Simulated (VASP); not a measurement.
# TeAs2 (I4_1/amd) in VASP: single point with PBEsol

Aim: the single point of TeAs2 with PBEsol.

Everything below comes from runs of VASP 6.6.1. Logs are shortened: lines on timing, memory, paths and dates and some standing lists are left out, and cuts for length are marked.

## 1. The cell of the first run

It takes space group I4_1/amd (No. 141, tetragonal). Conventional cell: a = 7.113 Å, b = 7.113 Å, c = 5.881 Å, α = 90.00°, β = 90.00°, γ = 90.00°. Within 3.7 Å of Te (site symmetry -4m2) lie 4 As at 2.83 Å. As (site symmetry 2/m) has 2 Te at 2.83 Å and 6 As at 2.91 to 3.56 Å within 3.7 Å.

## 2. Single point, PBEsol

File INCAR:

```
SYSTEM = TeAs2
PREC = Accurate
ENCUT = 500
EDIFF = 1E-6
ISMEAR = 0
SIGMA = 0.1
LREAL = .False.
LASPH = .True.
NELM = 120
ALGO = Normal
ISIF = 2
LWAVE = .False.
LCHARG = .False.
GGA = PS
NBANDS = 25
GGA_COMPAT = .False.
```

File KPOINTS:

```
regular mesh
0
Gamma
  4 4 4
  0 0 0
```

File POSCAR:

```
TeAs2
1.0
   -3.5564540000      3.5564540000      2.9405160000
    3.5564540000     -3.5564540000      2.9405160000
    3.5564540000      3.5564540000     -2.9405160000
Te As
2 4
Direct
    0.7500000000      0.2500000000      0.5000000000
    0.0000000000      0.0000000000      0.0000000000
    0.3750000000      0.6250000000      0.2500000000
    0.3750000000      0.1250000000      0.7500000000
    0.3750000000      0.6250000000      0.7500000000
    0.8750000000      0.6250000000      0.2500000000
```

Potentials or basis: VASP PAW PBE potentials, release 64 (Te, As).

The run is started by

```console
$ cat potpaw_PBE.64/Te/POTCAR potpaw_PBE.64/As/POTCAR > POTCAR
$ mpirun -np 1 vasp_std > vasp.out
```

OUTCAR:

```text
SYSTEM = TeAs2
   PREC = Accurate
   ENCUT = 500
   EDIFF = 1E-6
   ISMEAR = 0
   LREAL = .False.
   LASPH = .True.
   NELM = 120
   ISIF = 2
   GGA = PS

 ion  position               nearest neighbor table
   1  0.750  0.250  0.500-   4 2.83   6 2.83   5 2.83   3 2.83
   2  0.000  0.000  0.000-   4 2.83   6 2.83   3 2.83   5 2.83
   3  0.375  0.625  0.250-   1 2.83   2 2.83   6 2.91   5 2.91   5 2.91   6 2.91
   4  0.375  0.125  0.750-   1 2.83   2 2.83   5 2.91   6 2.91   5 2.91   6 2.91
   5  0.375  0.625  0.750-   2 2.83   1 2.83   4 2.91   3 2.91   4 2.91   3 2.91
   6  0.875  0.625  0.250-   1 2.83   2 2.83   3 2.91   4 2.91   3 2.91   4 2.91

  LATTYP: Found a body centered tetragonal cell.
 ALAT       =     7.1129080000
 C/A-ratio  =     0.8268112001

  Lattice vectors:

 A1 = (  -3.5564540000,   3.5564540000,   2.9405160000)
 A2 = (   3.5564540000,  -3.5564540000,   2.9405160000)
 A3 = (   3.5564540000,   3.5564540000,  -2.9405160000)

Analysis of symmetry for initial positions (statically):
=====================================================================
 Subroutine PRICEL returns:
 Original cell was already a primitive cell.

 Routine SETGRP: Setting up the symmetry group for a
 body centered tetragonal supercell.

 Subroutine GETGRP returns: Found 16 space group operations
 (whereof  8 operations were pure point group operations)
 out of a pool of 16 trial point group operations.

The static configuration has the point symmetry D_2d.
 The point group associated with its full space group is D_4h.

Analysis of symmetry for dynamics (positions and initial velocities):
=====================================================================
 Subroutine PRICEL returns:
 Original cell was already a primitive cell.

 Routine SETGRP: Setting up the symmetry group for a
 body centered tetragonal supercell.

 Subroutine GETGRP returns: Found 16 space group operations
 (whereof  8 operations were pure point group operations)
 out of a pool of 16 trial point group operations.

The dynamic configuration has the point symmetry D_2d.
 The point group associated with its full space group is D_4h.

 Subroutine INISYM returns: Found 16 space group operations
 (whereof  8 operations are pure point group operations),
 and found     1 'primitive' translations

[... 90 lines left out ...]
   EDIFF  = 0.1E-05   stopping-criterion for ELM
   LREAL  =      F    real-space projection
   EDIFFG = 0.1E-04   stopping-criterion for IOM
   NSW    =      0    number of steps for IOM
   IBRION =     -1    ionic relax: 0-MD 1-quasi-New 2-CG
   NFREE  =      0    steps in history (QN), initial steepest desc. (CG)
   ISIF   =      2    stress and relaxation
   ISYM   =      2    0-nonsym 1-usesym 2-fastsym
   POTIM  = 0.5000    time-step for ionic-motion
   TEBEG  =    0.0;   TEEND  =   0.0 temperature during run
   PSTRESS=    0.0 pullay stress
   NELECT =      32.0000    total number of electrons
   NUPDOWN=      -1.0000    fix difference up-down
   EMIN   =  10.00;   EMAX   =-10.00  energy-range for DOS
   EFERMI =   0.00;   METHOD = LEGACY
   ISMEAR =     0;   SIGMA  =   0.10  broadening in eV -4-tet -1-fermi 0-gaus
   EFERMI_NEDOS =   21; number of points for ismear=-14 and -15
   IALGO  =     38    algorithm
   IMIX   =      4    mixing-type and parameters
     AMIX     =   0.40;   BMIX     =  1.00
     AMIX_MAG =   1.60;   BMIX_MAG =  1.00
  volume/ion in A,a.u.               =      24.80       167.33
  Fermi-wavevector in a.u.,A,eV,Ry     =   0.980887  1.853607 13.090692  0.962139
  Thomas-Fermi vector in A             =   2.111851
   LORBIT       =      0    0 simple, 1 ext, 2 COOP (PROOUT), +10 PAW based schemes
   GGA     = PS    functional components
   LHFCALC =     F    Hartree Fock is set to
   AEXX    =    0.0000 exact exchange contribution
   IVDW    =     0    specifies the selected vdW correction
   LEPSILON=     F    determine dielectric tensor
   LRPA    =     F    only Hartree local field effects (RPA)
 non-spin polarized calculation
 Gauss-broadening in eV      SIGMA  =   0.10
  energy-cutoff  :      500.00
  volume of cell :      148.77
 maximum number of plane-waves:      3800
   NGX = 21   NGY = 21   NGZ = 21

 number of electron      31.9999999 magnetization

 Free energy of the ion-electron system (eV)
  ---------------------------------------------------
  ext. energy  EPLUGINS =         0.00000000
  ---------------------------------------------------
  free energy    TOTEN  =       -26.23155106 eV

  energy without entropy =      -26.20417959  energy(sigma->0) =      -26.21786532

 E-fermi :   5.4745     XC(G=0):  -9.9832

 val. band max:        5.4249996132   @ k =   0.5000   0.5000   0.2500
 cond. band min:       5.5055480806   @ k =  -0.2500   0.5000   0.2500
 fundamental gap:      0.0805484674
 Fermi energy:         5.4744677432

 k-point     1 :       0.0000    0.0000    0.0000
  band No.  band energies     occupation
      1      -8.4770      2.00000
      2      -5.4413      2.00000
      3      -4.6045      2.00000
      4      -4.6045      2.00000
      5      -3.9021      2.00000
      6      -3.3150      2.00000
[... 353 lines left out ...]
     24       8.9936      0.00000
     25      11.7297      0.00000

------------------------ aborting loop because EDIFF is reached ----------------------------------------

  FORCE on cell =-STRESS in cart. coord.  units (eV):
  Direction    XX          YY          ZZ          XY          YZ          ZX
  --------------------------------------------------------------------------------------
  -------------------------------------------------------------------------------------
  Total       -3.7374018     -3.7374018     -4.7977336      0.0000000      0.0000000      0.0000000
  in kB      -40.2496814    -40.2496814    -51.6688483      0.0000000      0.0000000      0.0000000
  external PRESSURE =     -44.0560704 kB  Pullay stress =       0.0000000 kB

 VOLUME and BASIS-vectors are now :
 -----------------------------------------------------------------------------
  energy-cutoff  :      500.00
  volume of cell :      148.77
      direct lattice vectors                 reciprocal lattice vectors
    -3.556454000  3.556454000  2.940516000     0.000000000  0.140589475  0.170038184
     3.556454000 -3.556454000  2.940516000     0.140589475  0.000000000  0.170038184
     3.556454000  3.556454000 -2.940516000     0.140589475  0.140589475  0.000000000

 POSITION                                       TOTAL-FORCE (eV/Angst)
 -----------------------------------------------------------------------------------
      0.00000      3.55645      1.47026         0.000000     -0.000000     -0.000000
      0.00000      0.00000      0.00000        -0.000000      0.000000     -0.000000
      1.77823     -0.00000      2.20539         0.000000      0.000000      0.000000
      1.77823      3.55645     -0.73513         0.000000      0.000000      0.000000
      3.55645      1.77823      0.73513         0.000000      0.000000      0.000000
     -0.00000      1.77823      3.67564         0.000000      0.000000      0.000000
 -----------------------------------------------------------------------------------
    total drift:                               -0.000000      0.000000      0.000000

  FREE ENERGIE OF THE ION-ELECTRON SYSTEM (eV)
  ---------------------------------------------------
  free  energy   TOTEN  =       -26.2315510579 eV

  energy  without entropy=      -26.2041795868  energy(sigma->0) =      -26.21786532
```

Run time: 36 s. Hardware: 1 thread of Intel Xeon 8481C, shared host; peak memory 0.26 GiB.

Results:

```yaml
Free_energy: -26.2316 eV
Pressure: -4.4 GPa
Band_gap_on_the_k_mesh: zero (bands 16 and 17 overlap by 0.50 eV)
```

Levels at points of the mesh, in eV from the Fermi level:
```tsv
k point	band 14	band 15	band 16	band 17	band 18	band 19
(0.00, 0.00, 0.00)	-2.02	-2.02	-0.67	1.75	3.09	3.09
(0.50, 0.00, 0.00)	-0.79	-0.25	-0.22	-0.07	0.20	1.44
(0.50, 0.50, 0.00)	-1.02	-0.94	-0.94	-0.17	-0.17	2.04
(0.50, 0.50, 0.50)	-0.62	0.19	0.19	0.25	0.25	0.82
```

Caveat: the cell stands under tension; the PAW data sets were made with another functional, which shifts forces and pressure a little; spin-orbit coupling is left out, which moves the levels of the heavy elements.

The gap in the log of VASP goes by the Fermi energy; the results here count the filled bands.